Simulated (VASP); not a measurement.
# FeCo (Pm-3m) in VASP: a series of runs

Runs on FeCo. Level: PBE. Tasks: single point.

Everything below comes from runs of VASP 6.6.1. Logs are shortened: lines on timing, memory, paths and dates and some standing lists are left out, and cuts for length are marked.

### Step 1. The cell of the first run

The structure is cubic, space group Pm-3m (No. 221). Conventional cell: a = 2.846 Å, b = 2.846 Å, c = 2.846 Å, α = 90.00°, β = 90.00°, γ = 90.00°. Within 3.3 Å of Fe (site symmetry m-3m) lie 8 Co at 2.46 Å and 6 Fe at 2.85 Å. Co (site symmetry m-3m) has 8 Fe at 2.46 Å and 6 Co at 2.85 Å within 3.3 Å.

### Step 2. Single point, PBE

Contents of INCAR:

```
ALGO     = Normal         # electronic algorithm
EDIFF    = 1E-6           # SCF threshold, eV
ENCUT    = 600            # plane-wave cutoff, eV
GGA      = PE             # functional
GGA_COMPAT= False        
ISIF     = 2              # what is computed and relaxed
ISMEAR   = 0              # smearing method
LASPH    = True           # aspherical terms in the spheres
LCHARG   = True           # write CHGCAR
LELF     = True           # ELF
LREAL    = False          # projectors in reciprocal space
LVHAR    = True         
LWAVE    = False          # write WAVECAR
NBANDS   = 16             # bands
NELM     = 120            # most SCF steps
PREC     = Accurate       # precision mode
SIGMA    = 0.05           # smearing width, eV
```

Contents of KPOINTS:

```
k-points
0
Gamma
  16 16 16
```

Contents of POSCAR:

```
FeCo
1.0
    2.8455196141      0.0000000000      0.0000000000
    0.0000000000      2.8455196141      0.0000000000
    0.0000000000      0.0000000000      2.8455196141
Fe Co
1 1
Direct
    0.5000000000      0.5000000000      0.5000000000
    0.0000000000      0.0000000000      0.0000000000
```

Potentials or basis: VASP PAW PBE potentials, release 64 (Fe, Co).

Command:

```bash
cat potpaw_PBE.64/Fe/POTCAR potpaw_PBE.64/Co/POTCAR > POTCAR
mpirun -np 1 vasp_std > vasp.out
```

OUTCAR:

```text
EDIFF = 1E-6
   ENCUT = 600
   GGA = PE
   ISIF = 2
   ISMEAR = 0
   LASPH = True
   LREAL = False
   NELM = 120
   PREC = Accurate

 ion  position               nearest neighbor table
   1  0.500  0.500  0.500-   2 2.46   2 2.46   2 2.46   2 2.46   2 2.46   2 2.46   2 2.46   2 2.46

   2  0.000  0.000  0.000-   1 2.46   1 2.46   1 2.46   1 2.46   1 2.46   1 2.46   1 2.46   1 2.46

  LATTYP: Found a simple cubic cell.
 ALAT       =     2.8455196141

  Lattice vectors:

 A1 = (   2.8455196141,   0.0000000000,   0.0000000000)
 A2 = (   0.0000000000,   2.8455196141,   0.0000000000)
 A3 = (   0.0000000000,   0.0000000000,   2.8455196141)

Analysis of symmetry for initial positions (statically):
=====================================================================
 Subroutine PRICEL returns:
 Original cell was already a primitive cell.

 Routine SETGRP: Setting up the symmetry group for a
 simple cubic supercell.

 Subroutine GETGRP returns: Found 48 space group operations
 (whereof 48 operations were pure point group operations)
 out of a pool of 48 trial point group operations.

The static configuration has the point symmetry O_h .

Analysis of symmetry for dynamics (positions and initial velocities):
=====================================================================
 Subroutine PRICEL returns:
 Original cell was already a primitive cell.

 Routine SETGRP: Setting up the symmetry group for a
 simple cubic supercell.

 Subroutine GETGRP returns: Found 48 space group operations
 (whereof 48 operations were pure point group operations)
 out of a pool of 48 trial point group operations.

The dynamic configuration has the point symmetry O_h .

 Subroutine INISYM returns: Found 48 space group operations
 (whereof 48 operations are pure point group operations),
 and found     1 'primitive' translations

----------------------------------------------------------------------------------------

                                     Primitive cell

  volume of cell :      23.0401

  direct lattice vectors                    reciprocal lattice vectors
     2.845519614  0.000000000  0.000000000     0.351429663  0.000000000  0.000000000
     0.000000000  2.845519614  0.000000000     0.000000000  0.351429663  0.000000000
     0.000000000  0.000000000  2.845519614     0.000000000  0.000000000  0.351429663

  length of vectors
     2.845519614  2.845519614  2.845519614     0.351429663  0.351429663  0.351429663

  position of ions in fractional coordinates (direct lattice)
     0.500000000  0.500000000  0.500000000
     0.000000000  0.000000000  0.000000000

  ion indices of the primitive-cell ions
   primitive index   ion index
                 1           1
                 2           2

----------------------------------------------------------------------------------------

 KPOINTS: k-points

Automatic generation of k-mesh.
 Grid dimensions read from file:
 generate k-points for:   16   16   16

 Generating k-lattice:

  Cartesian coordinates                     Fractional coordinates (reciprocal lattice)
     0.021964354  0.000000000  0.000000000     0.062500000  0.000000000  0.000000000
     0.000000000  0.021964354  0.000000000     0.000000000  0.062500000  0.000000000
     0.000000000  0.000000000  0.021964354     0.000000000  0.000000000  0.062500000

  Length of vectors
     0.021964354  0.021964354  0.021964354

  Shift w.r.t. Gamma in fractional coordinates (k-lattice)
     0.000000000  0.000000000  0.000000000

 Subroutine IBZKPT returns following result:
 ===========================================

 Found    165 irreducible k-points:

 Following reciprocal coordinates:
            Coordinates               Weight
  0.000000  0.000000  0.000000      1.000000
  0.062500  0.000000  0.000000      6.000000
  0.125000  0.000000  0.000000      6.000000
  0.187500  0.000000  0.000000      6.000000
  0.250000  0.000000  0.000000      6.000000
  0.312500  0.000000  0.000000      6.000000
[... 16 lines left out ...]
  0.437500  0.125000  0.000000     24.000000
  0.500000  0.125000  0.000000     12.000000
 [... further k-points ...]
   k-points           NKPTS =    165   k-points in BZ     NKDIM =    165   number of bands    NBANDS=     16
   number of dos      NEDOS =    301   number of ions     NIONS =      2
   total plane-waves  NPLWV =  13824
   dimension x,y,z NGX =    24 NGY =   24 NGZ =   24
   dimension x,y,z NGXF=    48 NGYF=   48 NGZF=   48
   ions per type =               1   1
   NGX,Y,Z   is equivalent  to a cutoff of  14.02, 14.02, 14.02 a.u.
   NGXF,Y,Z  is equivalent  to a cutoff of  28.04, 28.04, 28.04 a.u.
 SYSTEM =  unknown system
   PREC   = accura    normal or accurate (medium, high low for compatibility)
   ISTART =      0    job   : 0-new  1-cont  2-samecut
   ICHARG =      2    charge: 1-file 2-atom 10-const
   ISPIN  =      1    spin polarized calculation?
   LNONCOLLINEAR =      F non collinear calculations
   LSORBIT =      F    spin-orbit coupling
   LASPH  =      T    aspherical Exc in radial PAW
   ENCUT  =  600.0 eV  44.10 Ry    6.64 a.u.   5.68  5.68  5.68*2*pi/ulx,y,z
   NELM   =    120;   NELMIN=  2; NELMDL= -5     # of ELM steps
   EDIFF  = 0.1E-05   stopping-criterion for ELM
   LREAL  =      F    real-space projection
   EDIFFG = 0.1E-04   stopping-criterion for IOM
   NSW    =      0    number of steps for IOM
   IBRION =     -1    ionic relax: 0-MD 1-quasi-New 2-CG
   NFREE  =      0    steps in history (QN), initial steepest desc. (CG)
   ISIF   =      2    stress and relaxation
   ISYM   =      2    0-nonsym 1-usesym 2-fastsym
   POTIM  = 0.5000    time-step for ionic-motion
   TEBEG  =    0.0;   TEEND  =   0.0 temperature during run
   PSTRESS=    0.0 pullay stress
   NELECT =      17.0000    total number of electrons
   NUPDOWN=      -1.0000    fix difference up-down
   EMIN   =  10.00;   EMAX   =-10.00  energy-range for DOS
   EFERMI =   0.00;   METHOD = LEGACY
   ISMEAR =     0;   SIGMA  =   0.05  broadening in eV -4-tet -1-fermi 0-gaus
   EFERMI_NEDOS =   21; number of points for ismear=-14 and -15
   IALGO  =     38    algorithm
   IMIX   =      4    mixing-type and parameters
     AMIX     =   0.40;   BMIX     =  1.00
     AMIX_MAG =   1.60;   BMIX_MAG =  1.00
  volume/ion in A,a.u.               =      11.52        77.74
  Fermi-wavevector in a.u.,A,eV,Ry     =   1.479323  2.795514 29.774926  2.188395
  Thomas-Fermi vector in A             =   2.593495
   LORBIT       =      0    0 simple, 1 ext, 2 COOP (PROOUT), +10 PAW based schemes
   GGA     = PE    functional components
   LHFCALC =     F    Hartree Fock is set to
   AEXX    =    0.0000 exact exchange contribution
   IVDW    =     0    specifies the selected vdW correction
   LEPSILON=     F    determine dielectric tensor
   LRPA    =     F    only Hartree local field effects (RPA)
 non-spin polarized calculation
 Gauss-broadening in eV      SIGMA  =   0.05
  energy-cutoff  :      600.00
  volume of cell :       23.04
 maximum number of plane-waves:       804
 NGX is ok and might be reduce to    24
   NGX = 11   NGY = 11   NGZ = 11

 number of electron      16.9999997 magnetization

 Free energy of the ion-electron system (eV)
  ---------------------------------------------------
  ext. energy  EPLUGINS =         0.00000000
  ---------------------------------------------------
  free energy    TOTEN  =       -14.19348962 eV

  energy without entropy =      -14.18183600  energy(sigma->0) =      -14.18766281

 E-fermi :   7.4463     XC(G=0): -13.0746

 val. band max:        7.4454497480   @ k =   0.2500   0.2500   0.1875
 cond. band min:       7.4466258620   @ k =   0.5000   0.4375   0.1250
 fundamental gap:      0.0011761140
 Fermi energy:         7.4463007080

 k-point     1 :       0.0000    0.0000    0.0000
  band No.  band energies     occupation
      1      -0.8750      2.00000
      2       3.5699      2.00000
      3       3.5699      2.00000
      4       5.8703      2.00000
      5       5.8703      2.00000
      6       5.8703      2.00000
[... 8 lines left out ...]
     15      23.1554      0.00000
     16      23.1554      0.00000

 k-point     2 :       0.0625    0.0000    0.0000
  band No.  band energies     occupation
      1      -0.7953      2.00000
      2       3.6002      2.00000
      3       3.6046      2.00000
      4       5.8687      2.00000
      5       5.8687      2.00000
      6       5.8912      2.00000
[... 8 lines left out ...]
     15      23.1780      0.00000
     16      23.5877      0.00000

 k-point     3 :       0.1250    0.0000    0.0000
  band No.  band energies     occupation
      1      -0.5587      2.00000
      2       3.6844      2.00000
      3       3.7078      2.00000
      4       5.8659      2.00000
      5       5.8659      2.00000
      6       5.9531      2.00000
[... 8 lines left out ...]
     15      23.2472      0.00000
     16      24.3686      0.00000

 k-point     4 :       0.1875    0.0000    0.0000
  band No.  band energies     occupation
      1      -0.1722      2.00000
      2       3.8022      2.00000
      3       3.8761      2.00000
      4       5.8674      2.00000
      5       5.8674      2.00000
      6       6.0538      2.00000
[... 8 lines left out ...]
     15      23.3664      0.00000
     16      24.9490      0.00000
[... 324 lines left out ...]
 k-point    22 :       0.3750    0.1250    0.0000
  band No.  band energies     occupation
      1       1.9254      2.00000
      2       3.9882      2.00000
      3       4.7326      2.00000
      4       5.6384      2.00000
      5       5.6987      2.00000
      6       6.2626      2.00000
[... 8 lines left out ...]
     15      23.6134      0.00000
     16      24.8585      0.00000

 k-point    23 :       0.4375    0.1250    0.0000
  band No.  band energies     occupation
      1       2.6159      2.00000
      2       3.7133      2.00000
      3       5.0268      2.00000
      4       5.5557      2.00000
      5       5.7185      2.00000
      6       6.0434      2.00000
[... 8 lines left out ...]
     15      23.2920      0.00000
     16      25.3013      0.00000

 k-point    24 :       0.5000    0.1250    0.0000
  band No.  band energies     occupation
      1       3.2047      2.00000
      2       3.2742      2.00000
      3       5.2672      2.00000
      4       5.3647      2.00000
      5       5.8138      2.00000
      6       5.8993      2.00000
[... 8 lines left out ...]
     15      24.5090      0.00000
     16      24.7803      0.00000

 [... further k-points ...]

------------------------ aborting loop because EDIFF is reached ----------------------------------------

  FORCE on cell =-STRESS in cart. coord.  units (eV):
  Direction    XX          YY          ZZ          XY          YZ          ZX
  --------------------------------------------------------------------------------------
  -------------------------------------------------------------------------------------
  Total       -2.7373490     -2.7373490     -2.7373490      0.0000000      0.0000000      0.0000000
  in kB     -190.3513712   -190.3513712   -190.3513712      0.0000000      0.0000000      0.0000000
  external PRESSURE =    -190.3513712 kB  Pullay stress =       0.0000000 kB

 VOLUME and BASIS-vectors are now :
 -----------------------------------------------------------------------------
  energy-cutoff  :      600.00
  volume of cell :       23.04
      direct lattice vectors                 reciprocal lattice vectors
     2.845519614  0.000000000  0.000000000     0.351429663  0.000000000  0.000000000
     0.000000000  2.845519614  0.000000000     0.000000000  0.351429663  0.000000000
     0.000000000  0.000000000  2.845519614     0.000000000  0.000000000  0.351429663

 POSITION                                       TOTAL-FORCE (eV/Angst)
 -----------------------------------------------------------------------------------
      1.42276      1.42276      1.42276         0.000000      0.000000      0.000000
      0.00000      0.00000      0.00000         0.000000      0.000000      0.000000
 -----------------------------------------------------------------------------------
    total drift:                                0.000000      0.000000     -0.000000

  FREE ENERGIE OF THE ION-ELECTRON SYSTEM (eV)
  ---------------------------------------------------
  free  energy   TOTEN  =       -14.1934896153 eV

  energy  without entropy=      -14.1818360041  energy(sigma->0) =      -14.18766281
```

Run time: 46 s. Hardware: 1 thread of Oxide Virtual Turin-like, shared host; peak memory 0.17 GiB.

What came out:

| Item | Value |
| --- | --- |
| Free energy | -14.1935 eV |
| Pressure | -19.0 GPa |
| Band gap on the k mesh | zero (an odd number of electrons rules out a gap without spin polarisation) |

Levels at points of the mesh, in eV from the Fermi level:
```
           k point  band 6  band 7  band 8  band 9  band 10  band 11
(0.00, 0.00, 0.00)   -1.58   -0.12   -0.12    0.76     0.76     0.76
(0.50, 0.00, 0.00)   -1.31   -1.03   -1.03   -0.63    -0.23     0.66
(0.50, 0.50, 0.00)   -0.14   -0.08    0.30    0.51     0.51     1.01
(0.50, 0.50, 0.50)   -2.58   -0.11   -0.11    0.34     0.34     8.57
```

Caveat: the cell stands under tension; the run has no spin polarisation. Spin polarisation is off, so any magnetic state and its effect on volume and gap are missing.

### Step 3. Single point, PBE, collinear spin, ferromagnetic start (11.52 Å³/atom)

Contents of INCAR:

```
SYSTEM = FeCo
ALGO = Normal
EDIFF = 1E-6
ENCUT = 600
GGA = PE
GGA_COMPAT = .FALSE.
ISIF = 2
ISMEAR = 0
ISPIN = 2
LASPH = .TRUE.
LCHARG = .TRUE.
LELF = .TRUE.
LMAXMIX = 4
LORBIT = 11
LREAL = .FALSE.
LVHAR = .TRUE.
LWAVE = .FALSE.
MAGMOM = 3.09 2.02
NBANDS = 20
NELM = 200
PREC = Accurate
SIGMA = 0.05
```

Contents of KPOINTS:

```
k-points
0
G
  16 16 16
  0 0 0
```

POSCAR is that of step 2.

Potentials or basis: VASP PAW PBE potentials, release 64 (Fe, Co).

Command:

```bash
cat potpaw_PBE.64/Fe/POTCAR potpaw_PBE.64/Co/POTCAR > POTCAR
mpirun -np 1 vasp_std > vasp.out
```

OUTCAR:

```text
SYSTEM = FeCo
   EDIFF = 1E-6
   ENCUT = 600
   GGA = PE
   ISIF = 2
   ISMEAR = 0
   ISPIN = 2
   LASPH = .TRUE.
   LORBIT = 11
   LREAL = .FALSE.
   NELM = 200
   PREC = Accurate

 ion  position               nearest neighbor table
   1  0.500  0.500  0.500-   2 2.46   2 2.46   2 2.46   2 2.46   2 2.46   2 2.46   2 2.46   2 2.46

   2  0.000  0.000  0.000-   1 2.46   1 2.46   1 2.46   1 2.46   1 2.46   1 2.46   1 2.46   1 2.46

  LATTYP: Found a simple cubic cell.
 ALAT       =     2.8455196141

  Lattice vectors:

 A1 = (   2.8455196141,   0.0000000000,   0.0000000000)
[... 1320 lines left out ...]

 VOLUME and BASIS-vectors are now :
 -----------------------------------------------------------------------------
  energy-cutoff  :      600.00
  volume of cell :       23.04
      direct lattice vectors                 reciprocal lattice vectors
     2.845519614  0.000000000  0.000000000     0.351429663  0.000000000  0.000000000
     0.000000000  2.845519614  0.000000000     0.000000000  0.351429663  0.000000000
     0.000000000  0.000000000  2.845519614     0.000000000  0.000000000  0.351429663

 POSITION                                       TOTAL-FORCE (eV/Angst)
 -----------------------------------------------------------------------------------
      1.42276      1.42276      1.42276         0.000000      0.000000      0.000000
      0.00000      0.00000      0.00000         0.000000      0.000000      0.000000
 -----------------------------------------------------------------------------------
    total drift:                                0.000000      0.000000     -0.000000

  FREE ENERGIE OF THE ION-ELECTRON SYSTEM (eV)
  ---------------------------------------------------
  free  energy   TOTEN  =       -15.4033274394 eV

  energy  without entropy=      -15.4015593874  energy(sigma->0) =      -15.40244341

 total charge

# of ion       s       p       d       tot
------------------------------------------
    1        0.472   0.527   6.150   7.149
    2        0.483   0.510   7.240   8.233
--------------------------------------------------
tot          0.955   1.037  13.390  15.382

 magnetization (x)

# of ion       s       p       d       tot
------------------------------------------
    1        0.001  -0.043   2.828   2.786
    2       -0.011  -0.053   1.832   1.768
--------------------------------------------------
tot         -0.010  -0.096   4.660   4.555
```

OSZICAR:

```text
N       E                     dE             d eps       ncg     rms          rms(c)
DAV:   1     0.909771555196E+02    0.90977E+02   -0.78955E+03 13776   0.119E+03
DAV:   2    -0.122390006560E+02   -0.10322E+03   -0.92283E+02 13364   0.221E+02
DAV:   3    -0.171305915369E+02   -0.48916E+01   -0.47014E+01 14916   0.589E+01
DAV:   4    -0.172034851051E+02   -0.72894E-01   -0.72815E-01 16156   0.625E+00
DAV:   5    -0.172056202098E+02   -0.21351E-02   -0.21349E-02 15604   0.978E-01    0.153E+01
DAV:   6    -0.156275810395E+02    0.15780E+01   -0.71181E+00 14660   0.529E+01    0.832E+00
DAV:   7    -0.154569910996E+02    0.17059E+00   -0.89063E-01 15432   0.175E+01    0.583E+00
DAV:   8    -0.155081044256E+02   -0.51113E-01   -0.71831E-01 17248   0.163E+01    0.529E+00
DAV:   9    -0.154185914819E+02    0.89513E-01   -0.44955E-01 16960   0.117E+01    0.208E+00
DAV:  10    -0.154030862877E+02    0.15505E-01   -0.20015E-02 20920   0.284E+00    0.381E-01
DAV:  11    -0.154033412642E+02   -0.25498E-03   -0.15075E-03 17780   0.383E-01    0.186E-01
DAV:  12    -0.154033276114E+02    0.13653E-04   -0.18748E-04 20040   0.255E-01    0.522E-02
DAV:  13    -0.154033273497E+02    0.26170E-06   -0.49977E-05 21820   0.103E-01    0.246E-02
DAV:  14    -0.154033274394E+02   -0.89698E-07   -0.68999E-06 15892   0.323E-02
   1 F= -.15403327E+02 E0= -.15402443E+02  d E =-.176805E-02  mag=     4.5358
```

Wall time 4.1 min (1 thread of Oxide Virtual Turin-like, shared host); peak memory 0.23 GiB.

What came out:

```yaml
Free_energy: -15.4033 eV
Pressure: -0.6 GPa
Net_moment: 4.54 μB per cell
Site_moments: Fe +2.79; Co +1.77 μB
Valence_electrons_inside_the_program's_atomic_spheres: Fe 7.15; Co 8.23
```

(Continued in part 2 of 2.)
